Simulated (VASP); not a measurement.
Runs of VASP 6.6.1 on TaN. The structure is that of space group P6/mmm (No. 191), or close to it. The cells are those of the table. 

| potentials or basis | cell | cutoff (eV) | gap on the mesh (eV) | pressure (GPa) |
| --- | --- | --- | --- | --- |
| VASP PAW PBE potentials, release 64 (Ta_pv, N) | a = 4.997, b = 4.997, c = 2.982 Å, angles 90.0, 90.0, 120.0°, 6 atoms | 520 | none | 15.3 |
| VASP PAW PBE potentials, release 64 (Ta_sv_GW, N) | a = 5.413, b = 5.413, c = 2.850 Å, angles 90.0, 90.0, 120.0°, 6 atoms | 700 | none | (a) |
| VASP PAW PBE potentials, release 64 (Ta_pv, N) | a = 4.893, b = 4.893, c = 3.037 Å, angles 90.0, 90.0, 120.0°, 6 atoms | 520 | none | 22.1 |
| VASP PAW PBE potentials, release 64 (Ta_pv, N) | a = 5.101, b = 5.101, c = 2.938 Å, angles 90.0, 90.0, 120.0°, 6 atoms | 520 | none | (b) |
| VASP PAW PBE potentials, release 64 (Ta_pv, N) | a = 4.997, b = 4.997, c = 2.973 Å, angles 90.0, 90.0, 120.0°, 6 atoms | 520 | none | 16.6 |

Alike in all rows: task single point; level PBEsol; no spin polarisation; k mesh 12 × 12 × 12; smearing gaussian 0.1 eV.

Fill in the values left out.

(a) -12.4; (b) 8.1.

Caveats: the PAW data sets were made with another functional, which shifts forces and pressure a little; spin-orbit coupling is left out, which moves the levels of the heavy elements; the stress differs along the axes, from 1 to 22 GPa (at least some runs); the stress differs along the axes, from -19 to 0 GPa (at least some runs); the stress differs along the axes, from 2 to 32 GPa (at least some runs); the stress differs along the axes, from 1 to 11 GPa (at least some runs); the stress differs along the axes, from 3 to 23 GPa (at least some runs).

A k mesh can miss the band edges, and the runs leave out spin-orbit coupling on Ta.

A gap of «none» marks levels without a gap at the run's occupations.

The runs don't all hold the same shells in valence.

Timing: 5 timed runs behind this (PBEsol single point; inputs of 6 atoms) took 2.4 to 19 min of wall time each (median 2.8 min), on one MPI rank of Intel Xeon Platinum 8375C (Ice Lake) or Intel Xeon Platinum 8488C (Sapphire Rapids). Launch command: `mpirun -np 1 vasp_std > vasp.out`. The hosts were shared with other jobs.
